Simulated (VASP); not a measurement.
MgSe: single point with slater exchange, lda correlation

MgSe:

```
Mg Se
1.0
     0.00000    3.02080    3.02080
     3.02080    0.00000    3.02080
     3.02080    3.02080    0.00000
Mg Se
1 1
Direct
  0.00000 0.00000 0.00000
  0.25000 0.25000 0.25000
```

```json
{
  "Program": "VASP 6.6.1",
  "Task": "single point",
  "Functional": "slater exchange, lda correlation",
  "Potentials or basis": "VASP PAW PBE potentials, release 64 (Mg, Se)",
  "Cutoff": "600 eV",
  "k mesh": "5 × 5 × 5",
  "Occupations": "gaussian, width 0.01 eV",
  "Spin": "no spin polarisation",
  "Dipole correction": "no",
  "Further INCAR settings": "ALGO = Normal; EDIFF = 1e-06; NBANDS = 11"
}
```

```
Pressure               : -3.6 GPa
Band gap on the k mesh : 2.19 eV
```

Levels at points of the mesh, in eV from the valence-band top:
| k point | band 1 | band 2 | band 3 | band 4 | band 5 | band 6 | band 7 | band 8 | band 9 |
| --- | --- | --- | --- | --- | --- | --- | --- | --- | --- |
| (0.00, 0.00, 0.00) | -11.53 | 0.00 | 0.00 | 0.00 | 2.19 | 6.88 | 6.88 | 6.88 | 10.13 |

It took 8.3 s on 1 thread of AMD EPYC 7R13 Processor (Zen 3), on a shared host, peak memory 0.17 GiB.

Caveat: the cell stands under tension; the PAW data sets were made with another functional, which shifts forces and pressure a little.
